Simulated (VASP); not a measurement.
# Si (I4/mmm) in VASP: further runs

Si is run at these levels: HSE06, PBE0; tasks: single point.

Program: VASP 6.6.1. These are calculated values, not measurements. Logs are shortened: lines on timing, memory, paths and dates and some standing lists are left out, and cuts for length are marked.

**1. The cell of the first run**

It takes space group I4/mmm (No. 139, tetragonal). The conventional cell has a = 6.651 Å, b = 6.651 Å, c = 3.845 Å, α = 90.00°, β = 90.00°, γ = 90.00°. Si (site symmetry m2m) has 4 Si at 2.34 to 2.38 Å within 3.1 Å.

**2. Single point, HSE06**

Contents of POSCAR:

```
Si
1.0
   -3.3254442900      3.3254442900      1.9223856600
    3.3254442900     -3.3254442900      1.9223856600
    3.3254442900      3.3254442900     -1.9223856600
Si
4
Direct
    0.8211989400      0.1788010600      0.0000000000
    0.1788010600      0.8211989400      0.0000000000
    0.8211989400      0.8211989400      0.6423978800
    0.1788010600      0.1788010600      0.3576021200
```

Contents of INCAR.step1:

```
SYSTEM = Si
ALGO     = Normal         ! electronic algorithm
EDIFF    = 1E-5           ! SCF threshold, eV
ENCUT    = 520            ! plane-wave cutoff, eV
GGA      = PE             ! functional
ISIF     = 2              ! what is computed and relaxed
ISMEAR   = 0              ! smearing method
KPAR     = 2            
LASPH    = .True.         ! aspherical terms in the spheres
LCHARG   = .False.        ! write CHGCAR
LREAL    = .False.        ! projectors in reciprocal space
LWAVE    = .True.         ! write WAVECAR
NBANDS   = 16             ! bands
NELM     = 100            ! most SCF steps
PREC     = Accurate       ! precision mode
SIGMA    = 0.01           ! smearing width, eV
```

Contents of INCAR.step2:

```
SYSTEM = Si
ALGO     = Normal         ! electronic algorithm
EDIFF    = 1E-7           ! SCF threshold, eV
ENCUT    = 520            ! plane-wave cutoff, eV
GGA      = PE             ! functional
HFSCREEN = 0.2079         ! screening, 1/A
ISIF     = 2              ! what is computed and relaxed
ISMEAR   = 0              ! smearing method
ISTART   = 1            
KPAR     = 2            
LASPH    = .True.         ! aspherical terms in the spheres
LCHARG   = .False.        ! write CHGCAR
LHFCALC  = .True.         ! exact exchange
LREAL    = .False.        ! projectors in reciprocal space
LWAVE    = .False.        ! write WAVECAR
NBANDS   = 16             ! bands
NELM     = 100            ! most SCF steps
PREC     = Accurate       ! precision mode
PRECFOCK = Normal       
SIGMA    = 0.01           ! smearing width, eV
```

Contents of KPOINTS:

```
k-points
0
Gamma
  6 6 6
  0 0 0
```

Potentials or basis: VASP PAW PBE potentials, release 64 (Si).

Started as:

```console
> cat potpaw_PBE.64/Si/POTCAR > POTCAR
> cp INCAR.step1 INCAR
> mpirun -np 2 vasp_std > vasp.out
> cp INCAR.step2 INCAR
> mpirun -np 2 vasp_std > vasp.out
```

OUTCAR:

```text
SYSTEM = Si
   EDIFF = 1E-7
   ENCUT = 520
   GGA = PE
   HFSCREEN = 0.2079
   ISIF = 2
   ISMEAR = 0
   ISTART = 1
   LASPH = .True.
   LHFCALC = .True.
   LREAL = .False.
   NELM = 100
   PREC = Accurate
   PRECFOCK = Normal

 ion  position               nearest neighbor table
   1  0.821  0.179  0.000-   2 2.34   2 2.34   4 2.38   3 2.38
   2  0.179  0.821  0.000-   1 2.34   1 2.34   4 2.38   3 2.38
   3  0.821  0.821  0.642-   4 2.34   4 2.34   1 2.38   2 2.38
   4  0.179  0.179  0.358-   3 2.34   3 2.34   2 2.38   1 2.38

  LATTYP: Found a body centered tetragonal cell.
 ALAT       =     6.6508885800
 C/A-ratio  =     0.5780838566

  Lattice vectors:

 A1 = (  -3.3254442900,   3.3254442900,   1.9223856600)
 A2 = (   3.3254442900,  -3.3254442900,   1.9223856600)
 A3 = (   3.3254442900,   3.3254442900,  -1.9223856600)

Analysis of symmetry for initial positions (statically):
=====================================================================
 Subroutine PRICEL returns:
 Original cell was already a primitive cell.

 Routine SETGRP: Setting up the symmetry group for a
 body centered tetragonal supercell.

 Subroutine GETGRP returns: Found 16 space group operations
 (whereof 16 operations were pure point group operations)
 out of a pool of 16 trial point group operations.

The static configuration has the point symmetry D_4h.

Analysis of symmetry for dynamics (positions and initial velocities):
=====================================================================
 Subroutine PRICEL returns:
 Original cell was already a primitive cell.

 Routine SETGRP: Setting up the symmetry group for a
 body centered tetragonal supercell.

 Subroutine GETGRP returns: Found 16 space group operations
 (whereof 16 operations were pure point group operations)
 out of a pool of 16 trial point group operations.

The dynamic configuration has the point symmetry D_4h.

 Subroutine INISYM returns: Found 16 space group operations
 (whereof 16 operations are pure point group operations),
 and found     1 'primitive' translations

----------------------------------------------------------------------------------------

                                     Primitive cell

  volume of cell :      85.0354

  direct lattice vectors                    reciprocal lattice vectors
    -3.325444290  3.325444290  1.922385660     0.000000000  0.150355849  0.260093492
     3.325444290 -3.325444290  1.922385660     0.150355849  0.000000000  0.260093492
     3.325444290  3.325444290 -1.922385660     0.150355849  0.150355849  0.000000000

  length of vectors
     5.080622607  5.080622607  5.080622607     0.300425542  0.300425542  0.212635281

  position of ions in fractional coordinates (direct lattice)
     0.821198940  0.178801060  0.000000000
     0.178801060  0.821198940  0.000000000
     0.821198940  0.821198940  0.642397880
     0.178801060  0.178801060  0.357602120

  ion indices of the primitive-cell ions
   primitive index   ion index
                 1           1
                 2           2
                 3           3
                 4           4

----------------------------------------------------------------------------------------

 KPOINTS: k-points

Automatic generation of k-mesh.
 Grid dimensions read from file:
 generate k-points for:    6    6    6

 Generating k-lattice:

  Cartesian coordinates                     Fractional coordinates (reciprocal lattice)
     0.000000000  0.025059308  0.043348915     0.166666667  0.000000000 -0.000000000
     0.025059308  0.000000000  0.043348915     0.000000000  0.166666667 -0.000000000
     0.025059308  0.025059308  0.000000000     0.000000000  0.000000000  0.166666667

  Length of vectors
     0.050070924  0.050070924  0.035439214

  Shift w.r.t. Gamma in fractional coordinates (k-lattice)
     0.000000000  0.000000000  0.000000000

 Subroutine IBZKPT returns following result:
 ===========================================

 Found     30 irreducible k-points:

 Following reciprocal coordinates:
            Coordinates               Weight
  0.000000  0.000000  0.000000      1.000000
  0.166667  0.000000  0.000000      8.000000
  0.333333  0.000000  0.000000      8.000000
  0.500000  0.000000  0.000000      4.000000
  0.166667  0.166667  0.000000      8.000000
  0.333333  0.166667 -0.000000     16.000000
[... 16 lines left out ...]
 -0.333333 -0.333333  0.166667      8.000000
 -0.166667 -0.333333  0.166667      8.000000
 [... further k-points ...]
   k-points           NKPTS =     30   k-points in BZ     NKDIM =    216   number of bands    NBANDS=     16
   number of dos      NEDOS =    301   number of ions     NIONS =      4
   total plane-waves  NPLWV =  64000
   dimension x,y,z NGX =    40 NGY =   40 NGZ =   40
   dimension x,y,z NGXF=    80 NGYF=   80 NGZF=   80
   ions per type =               4
   NGX,Y,Z   is equivalent  to a cutoff of  13.09, 13.09, 13.09 a.u.
   NGXF,Y,Z  is equivalent  to a cutoff of  26.18, 26.18, 26.18 a.u.
 SYSTEM =  Si
   PREC   = accura    normal or accurate (medium, high low for compatibility)
   ISTART =      1    job   : 0-new  1-cont  2-samecut
   ICHARG =      0    charge: 1-file 2-atom 10-const
   ISPIN  =      1    spin polarized calculation?
   LNONCOLLINEAR =      F non collinear calculations
   LSORBIT =      F    spin-orbit coupling
   LASPH  =      T    aspherical Exc in radial PAW
   ENCUT  =  520.0 eV  38.22 Ry    6.18 a.u.   9.45  9.45  9.45*2*pi/ulx,y,z
   NELM   =    100;   NELMIN=  2; NELMDL=  0     # of ELM steps
   EDIFF  = 0.1E-06   stopping-criterion for ELM
   LREAL  =      F    real-space projection
   EDIFFG = 0.1E-05   stopping-criterion for IOM
   NSW    =      0    number of steps for IOM
   IBRION =     -1    ionic relax: 0-MD 1-quasi-New 2-CG
   NFREE  =      0    steps in history (QN), initial steepest desc. (CG)
   ISIF   =      2    stress and relaxation
   ISYM   =      3    0-nonsym 1-usesym 2-fastsym
   POTIM  = 0.5000    time-step for ionic-motion
   TEBEG  =    0.0;   TEEND  =   0.0 temperature during run
   PSTRESS=    0.0 pullay stress
   NELECT =      16.0000    total number of electrons
   NUPDOWN=      -1.0000    fix difference up-down
   EMIN   =  10.00;   EMAX   =-10.00  energy-range for DOS
   EFERMI =   0.00;   METHOD = LEGACY
   ISMEAR =     0;   SIGMA  =   0.01  broadening in eV -4-tet -1-fermi 0-gaus
   EFERMI_NEDOS =   21; number of points for ismear=-14 and -15
   IALGO  =     38    algorithm
   IMIX   =      1    mixing-type and parameters
     AMIX     =   0.40;   BMIX     =  1.00
     AMIX_MAG =   1.60;   BMIX_MAG =  1.00
  volume/ion in A,a.u.               =      21.26       143.46
  Fermi-wavevector in a.u.,A,eV,Ry     =   0.938098  1.772748 11.973506  0.880028
  Thomas-Fermi vector in A             =   2.065276
   LORBIT       =      0    0 simple, 1 ext, 2 COOP (PROOUT), +10 PAW based schemes
   GGA     = PE    functional components
   LHFCALC =     T    Hartree Fock is set to
   PRECFOCK=normal    Normal, Fast or Accurate (Low or Medium for compatibility)
   ENCUT4O =  -1.0   cutoff for four orbital integrals eV
   NKREDX  =     1    reduce k-point grid by
   NKREDY  =     1    reduce k-point grid by
   NKREDZ  =     1    reduce k-point grid by
   AEXX    =    0.2500 exact exchange contribution
   HFSCREEN=    0.2079 screening length (either q_TF or 0.3 A-1)
   HFSCREENC=   0.2079 screening length for correlation (either q_TF or 0.3 A-1)
   ENCUTFOCK=  -1.0 apply spherical cutoff to Coloumb kernel
   IVDW    =     0    specifies the selected vdW correction
   LEPSILON=     F    determine dielectric tensor
   LRPA    =     F    only Hartree local field effects (RPA)
 non-spin polarized calculation
 Gauss-broadening in eV      SIGMA  =   0.01
  energy-cutoff  :      520.00
  volume of cell :       85.04
 maximum number of plane-waves:      2319
 NGX is ok and might be reduce to    40

 number of electron      16.0000000 magnetization

 Free energy of the ion-electron system (eV)
  ---------------------------------------------------
  ext. energy  EPLUGINS =         0.00000000
  ---------------------------------------------------
  free energy    TOTEN  =       -24.64135947 eV

  energy without entropy =      -24.64135947  energy(sigma->0) =      -24.64135947

 E-fermi :   5.2403     XC(G=0):  -7.5872

 val. band max:        5.1306775337   @ k =   0.5000   0.5000   0.5000
 cond. band min:       5.9328663196   @ k =  -0.1667  -0.1667   0.1667
 fundamental gap:      0.8021887859
 Fermi energy:         5.2403226071

 k-point     1 :       0.0000    0.0000    0.0000
  band No.  band energies     occupation
      1      -8.2640      2.00000
      2      -3.5553      2.00000
      3      -1.0444      2.00000
      4      -1.0444      2.00000
      5       1.0658      2.00000
      6       3.4744      2.00000
[... 8 lines left out ...]
     15      11.4299      0.00000
     16      12.8417      0.00000

 k-point     2 :       0.1667    0.0000    0.0000
  band No.  band energies     occupation
      1      -7.9257      2.00000
      2      -3.6034      2.00000
      3      -1.4661      2.00000
      4      -0.6369      2.00000
      5       1.2597      2.00000
      6       2.0641      2.00000
[... 8 lines left out ...]
     15      10.8804      0.00000
     16      13.8115      0.00000

 k-point     3 :       0.3333    0.0000    0.0000
  band No.  band energies     occupation
      1      -6.9744      2.00000
      2      -3.4569      2.00000
      3      -2.7788      2.00000
      4      -0.9532      2.00000
      5       0.6530      2.00000
      6       1.3963      2.00000
[... 8 lines left out ...]
     15      12.7911      0.00000
     16      12.9099      0.00000

 k-point     4 :       0.5000    0.0000    0.0000
  band No.  band energies     occupation
      1      -6.0629      2.00000
      2      -3.9967      2.00000
      3      -3.1787      2.00000
      4      -1.6577      2.00000
      5       0.3671      2.00000
      6       1.3674      2.00000
[... 8 lines left out ...]
     15      11.5333      0.00000
     16      13.7787      0.00000
[... 324 lines left out ...]
 k-point    22 :      -0.1667    0.5000    0.1667
  band No.  band energies     occupation
      1      -6.1461      2.00000
      2      -4.3886      2.00000
      3      -3.9112      2.00000
      4      -0.2497      2.00000
      5       0.1844      2.00000
      6       1.4021      2.00000
[... 8 lines left out ...]
     15      12.0659      0.00000
     16      12.5540      0.00000

 k-point    23 :      -0.3333   -0.3333    0.1667
  band No.  band energies     occupation
      1      -5.7638      2.00000
      2      -4.7977      2.00000
      3      -4.0478      2.00000
      4      -0.4515      2.00000
      5       0.4682      2.00000
      6       1.0334      2.00000
[... 8 lines left out ...]
     15      12.0004      0.00000
     16      12.3277      0.00000

 k-point    24 :      -0.1667   -0.3333    0.1667
  band No.  band energies     occupation
      1      -6.1807      2.00000
      2      -3.5766      2.00000
      3      -3.3658      2.00000
      4      -1.1392      2.00000
      5      -0.4269      2.00000
      6       1.9584      2.00000
[... 8 lines left out ...]
     15      11.7447      0.00000
     16      12.9637      0.00000

 [... further k-points ...]

------------------------ aborting loop because EDIFF is reached ----------------------------------------

  FORCE on cell =-STRESS in cart. coord.  units (eV):
  Direction    XX          YY          ZZ          XY          YZ          ZX
  --------------------------------------------------------------------------------------
  -------------------------------------------------------------------------------------
  Total       -0.1956784     -0.1956784     -0.1596440      0.0000000      0.0000000      0.0000000
  in kB       -3.6868346     -3.6868346     -3.0078999      0.0000000      0.0000000      0.0000000
  external PRESSURE =      -3.4605230 kB  Pullay stress =       0.0000000 kB

 VOLUME and BASIS-vectors are now :
 -----------------------------------------------------------------------------
  energy-cutoff  :      520.00
  volume of cell :       85.04
      direct lattice vectors                 reciprocal lattice vectors
    -3.325444290  3.325444290  1.922385660     0.000000000  0.150355849  0.260093492
     3.325444290 -3.325444290  1.922385660     0.150355849  0.000000000  0.260093492
     3.325444290  3.325444290 -1.922385660     0.150355849  0.150355849  0.000000000

 POSITION                                       TOTAL-FORCE (eV/Angst)
 -----------------------------------------------------------------------------------
     -2.13626      2.13626      1.92239        -0.018427      0.018427     -0.000000
      2.13626     -2.13626      1.92239         0.018427     -0.018427     -0.000000
      2.13626      2.13626      1.92239         0.018427      0.018427      0.000000
      1.18919      1.18919     -0.00000        -0.018427     -0.018427      0.000000
 -----------------------------------------------------------------------------------
    total drift:                                0.000000     -0.000000     -0.000000

  FREE ENERGIE OF THE ION-ELECTRON SYSTEM (eV)
  ---------------------------------------------------
  free  energy   TOTEN  =       -24.6413594723 eV

  energy  without entropy=      -24.6413594723  energy(sigma->0) =      -24.64135947
```

Wall time 1.8 h (2 MPI ranks of Intel Xeon Platinum 8259CL at 2.50GHz (Skylake/Cascade Lake), shared host); peak memory 0.36 GiB.

Results:

```yaml
Free_energy: -24.6414 eV
Pressure: -0.3 GPa
Largest_force: 0.026 eV/Å
Band_gap_on_the_k_mesh: 0.80 eV (least direct gap 0.95 eV)
```

Forces on the atoms (eV/Å):
```
Si  -0.018  0.018  0.000
Si   0.018 -0.018  0.000
Si   0.018  0.018  0.000
Si  -0.018 -0.018  0.000
```

Levels at points of the mesh, in eV from the valence-band top:
```csv
k point,band 5,band 6,band 7,band 8,band 9,band 10,band 11,band 12
"(0.00, 0.00, 0.00)",-4.06,-1.66,-1.66,-0.60,2.09,2.30,2.30,3.03
"(0.50, 0.00, 0.00)",-4.76,-3.76,-2.59,-1.57,1.42,3.09,3.73,4.27
"(0.50, 0.50, 0.00)",-3.09,-2.18,-1.97,-1.80,2.29,2.54,2.60,4.81
"(0.50, 0.50, 0.50)",-3.24,-0.27,0.00,0.00,0.95,4.14,4.33,4.86
```

Caveat: the PAW data sets were made with another functional, which shifts forces and pressure a little. A k mesh can miss the band edges.

(Part 1 of 2 ends here.)
